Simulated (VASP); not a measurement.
# SnBiO2 (P6_3/mmc) in VASP: single point with PBE

Aim: the single point of SnBiO2 with PBE.

All numbers are computed with VASP 6.6.1; they aren't measurements. Logs are shortened: lines on timing, memory, paths and dates and some standing lists are left out, and cuts for length are marked.

## Step 1: The cell of the first run

It takes space group P6_3/mmc (No. 194, hexagonal). Conventional cell: a = 3.377 Å, b = 3.377 Å, c = 13.682 Å, α = 90.00°, β = 90.00°, γ = 120.00°. Sn (site symmetry -3m) has 6 O at 2.48 Å and 6 Sn at 3.38 Å and 2 Bi at 3.42 Å within 3.5 Å. Bi (site symmetry -6m2) has 6 O at 2.72 Å and 6 Bi at 3.38 Å and 2 Sn at 3.42 Å within 3.6 Å. O (site symmetry 3m) has 3 Sn at 2.48 Å and 3 Bi at 2.72 Å and 6 O at 3.38 Å within 3.4 Å.

## Step 2: Single point, PBE

File INCAR:

```
SYSTEM = SnBiO2
PREC = Accurate ; ENCUT = 520
EDIFF = 1E-7 ; ISMEAR = 0
SIGMA = 0.1 ; LREAL = .FALSE.
LASPH = .TRUE. ; NELM = 100
ALGO = Fast ; ISIF = 2
LWAVE = .FALSE. ; LCHARG = .FALSE.
GGA = PE ; NBANDS = 51
```

File KPOINTS:

```
Automatic mesh
0
G
  12 12 4
  0 0 0
```

File POSCAR:

```
SnBiO2
1.0
    3.3768197614      0.0000000000      0.0000000000
   -1.6884098807      2.9244116974      0.0000000000
    0.0000000000      0.0000000000     13.6824220600
Sn Bi O
2 2 4
Direct
    0.0000000000      0.0000000000      0.0000000000
    0.0000000000      0.0000000000      0.5000000000
    0.0000000000      0.0000000000      0.2500000000
    0.0000000000      0.0000000000      0.7500000000
    0.6666666667      0.3333333333      0.8884887068
    0.3333333333      0.6666666667      0.1115112932
    0.3333333333      0.6666666667      0.3884887068
    0.6666666667      0.3333333333      0.6115112932
```

Potentials or basis: VASP PAW PBE potentials, release 64 (Sn_d, Bi_d, O).

On the command line:

```sh
$ cat potpaw_PBE.64/Sn_d/POTCAR potpaw_PBE.64/Bi_d/POTCAR potpaw_PBE.64/O/POTCAR > POTCAR
$ mpirun -np 1 vasp_std > vasp.out
```

OUTCAR:

```text
SYSTEM = SnBiO2
   PREC = Accurate
   ENCUT = 520
   EDIFF = 1E-7
   ISMEAR = 0
   LREAL = .FALSE.
   LASPH = .TRUE.
   NELM = 100
   ISIF = 2
   GGA = PE

 ion  position               nearest neighbor table
   1  0.000  0.000  0.000-   5 2.48   6 2.48   5 2.48   6 2.48   5 2.48   6 2.48   3 3.42   4 3.42

   2  0.000  0.000  0.500-   7 2.48   8 2.48   8 2.48   7 2.48   8 2.48   7 2.48   3 3.42   4 3.42

   3  0.000  0.000  0.250-   6 2.72   7 2.72   6 2.72   7 2.72   6 2.72   7 2.72   1 3.42   2 3.42

   4  0.000  0.000  0.750-   5 2.72   8 2.72   5 2.72   8 2.72   5 2.72   8 2.72   1 3.42   2 3.42

   5  0.667  0.333  0.888-   1 2.48   1 2.48   1 2.48   4 2.72   4 2.72   4 2.72
   6  0.333  0.667  0.112-   1 2.48   1 2.48   1 2.48   3 2.72   3 2.72   3 2.72
   7  0.333  0.667  0.388-   2 2.48   2 2.48   2 2.48   3 2.72   3 2.72   3 2.72
   8  0.667  0.333  0.612-   2 2.48   2 2.48   2 2.48   4 2.72   4 2.72   4 2.72

  LATTYP: Found a hexagonal cell.
 ALAT       =     3.3768197614
 C/A-ratio  =     4.0518662608

  Lattice vectors:

 A1 = (   3.3768197614,   0.0000000000,   0.0000000000)
 A2 = (  -1.6884098807,   2.9244116974,   0.0000000000)
 A3 = (   0.0000000000,   0.0000000000,  13.6824220600)

Analysis of symmetry for initial positions (statically):
=====================================================================
 Subroutine PRICEL returns:
 Original cell was already a primitive cell.

 Routine SETGRP: Setting up the symmetry group for a
 hexagonal supercell.

 Subroutine GETGRP returns: Found 24 space group operations
 (whereof 12 operations were pure point group operations)
 out of a pool of 24 trial point group operations.

The static configuration has the point symmetry D_3d.
 The point group associated with its full space group is D_6h.

Analysis of symmetry for dynamics (positions and initial velocities):
=====================================================================
 Subroutine PRICEL returns:
 Original cell was already a primitive cell.

 Routine SETGRP: Setting up the symmetry group for a
 hexagonal supercell.

 Subroutine GETGRP returns: Found 24 space group operations
 (whereof 12 operations were pure point group operations)
 out of a pool of 24 trial point group operations.

The dynamic configuration has the point symmetry D_3d.
 The point group associated with its full space group is D_6h.

 Subroutine INISYM returns: Found 24 space group operations
[... 115 lines left out ...]
   ISIF   =      2    stress and relaxation
   ISYM   =      2    0-nonsym 1-usesym 2-fastsym
   POTIM  = 0.5000    time-step for ionic-motion
   TEBEG  =    0.0;   TEEND  =   0.0 temperature during run
   PSTRESS=    0.0 pullay stress
   NELECT =      82.0000    total number of electrons
   NUPDOWN=      -1.0000    fix difference up-down
   EMIN   =  10.00;   EMAX   =-10.00  energy-range for DOS
   EFERMI =   0.00;   METHOD = LEGACY
   ISMEAR =     0;   SIGMA  =   0.10  broadening in eV -4-tet -1-fermi 0-gaus
   EFERMI_NEDOS =   21; number of points for ismear=-14 and -15
   IALGO  =     68    algorithm
   IMIX   =      4    mixing-type and parameters
     AMIX     =   0.40;   BMIX     =  1.00
     AMIX_MAG =   1.60;   BMIX_MAG =  1.00
  volume/ion in A,a.u.               =      16.89       113.98
  Fermi-wavevector in a.u.,A,eV,Ry     =   1.386042  2.619239 26.138313  1.921112
  Thomas-Fermi vector in A             =   2.510395
   LORBIT       =      0    0 simple, 1 ext, 2 COOP (PROOUT), +10 PAW based schemes
   GGA     = PE    functional components
   LHFCALC =     F    Hartree Fock is set to
   AEXX    =    0.0000 exact exchange contribution
   IVDW    =     0    specifies the selected vdW correction
   LEPSILON=     F    determine dielectric tensor
   LRPA    =     F    only Hartree local field effects (RPA)
 non-spin polarized calculation
 RMM-DIIS sequential band-by-band and
 Gauss-broadening in eV      SIGMA  =   0.10
  energy-cutoff  :      520.00
  volume of cell :      135.12
 maximum number of plane-waves:      3675
 NGX is ok and might be reduce to    28
   NGX = 13   NGY = 13   NGZ = 51

 number of electron      82.0000012 magnetization

 Free energy of the ion-electron system (eV)
  ---------------------------------------------------
  ext. energy  EPLUGINS =         0.00000000
  ---------------------------------------------------
  free energy    TOTEN  =       -40.55674465 eV

  energy without entropy =      -40.54493016  energy(sigma->0) =      -40.55083741

 E-fermi :   8.1769     XC(G=0): -10.9252

 val. band max:        8.1735195581   @ k =   0.3333   0.3333   0.0000
 cond. band min:       8.1996491561   @ k =   0.2500   0.1667   0.0000
 fundamental gap:      0.0261295980
 Fermi energy:         8.1769272484

 k-point     1 :       0.0000    0.0000    0.0000
  band No.  band energies     occupation
      1     -15.6057      2.00000
      2     -15.6033      2.00000
      3     -15.4375      2.00000
      4     -15.4375      2.00000
      5     -15.4375      2.00000
      6     -15.4375      2.00000
[... 1285 lines left out ...]
     50      13.2785      0.00000
     51      14.2075      0.00000

 [... further k-points ...]

------------------------ aborting loop because EDIFF is reached ----------------------------------------

  FORCE on cell =-STRESS in cart. coord.  units (eV):
  Direction    XX          YY          ZZ          XY          YZ          ZX
  --------------------------------------------------------------------------------------
  -------------------------------------------------------------------------------------
  Total       -0.0460942     -0.0460942      0.0455042      0.0000000     -0.0000000      0.0000000
  in kB       -0.5465719     -0.5465719      0.5395764      0.0000000     -0.0000000      0.0000000
  external PRESSURE =      -0.1845225 kB  Pullay stress =       0.0000000 kB

 VOLUME and BASIS-vectors are now :
 -----------------------------------------------------------------------------
  energy-cutoff  :      520.00
  volume of cell :      135.12
      direct lattice vectors                 reciprocal lattice vectors
     3.376819761  0.000000000  0.000000000     0.296136623  0.170974559  0.000000000
    -1.688409881  2.924411697  0.000000000     0.000000000  0.341949118  0.000000000
     0.000000000  0.000000000 13.682422060     0.000000000  0.000000000  0.073086475

 POSITION                                       TOTAL-FORCE (eV/Angst)
 -----------------------------------------------------------------------------------
      0.00000      0.00000      0.00000        -0.000000      0.000000      0.000000
      0.00000      0.00000      6.84121        -0.000000      0.000000      0.000000
      0.00000      0.00000      3.42061        -0.000000      0.000000      0.000000
      0.00000      0.00000     10.26182        -0.000000     -0.000000      0.000000
      1.68841      0.97480     12.15668        -0.000000     -0.000000     -0.009666
     -0.00000      1.94961      1.52574         0.000000      0.000000      0.009666
     -0.00000      1.94961      5.31547        -0.000000      0.000000     -0.009666
      1.68841      0.97480      8.36696         0.000000     -0.000000      0.009666
 -----------------------------------------------------------------------------------
    total drift:                                0.000000      0.000000      0.000000

  FREE ENERGIE OF THE ION-ELECTRON SYSTEM (eV)
  ---------------------------------------------------
  free  energy   TOTEN  =       -40.5567446498 eV

  energy  without entropy=      -40.5449301637  energy(sigma->0) =      -40.55083741
```

It took 12 min on 1 thread of AMD EPYC 9R45 (Zen 5), shared host; peak memory 0.46 GiB.

What came out:

| Quantity | Value |
| --- | --- |
| Free energy | -40.5567 eV |
| Pressure | 0.0 GPa |
| Largest force | 0.010 eV/Å |
| Band gap on the k mesh | zero (bands 41 and 42 overlap by 1.77 eV) |

Forces in eV/Å, atoms in the order of the input:
```
Sn   0.000  0.000  0.000
Sn   0.000  0.000  0.000
Bi   0.000  0.000  0.000
Bi   0.000  0.000  0.000
O    0.000  0.000 -0.010
O    0.000  0.000  0.010
O    0.000  0.000 -0.010
O    0.000  0.000  0.010
```

Caveat: spin-orbit coupling is left out, which moves the levels of the heavy elements.
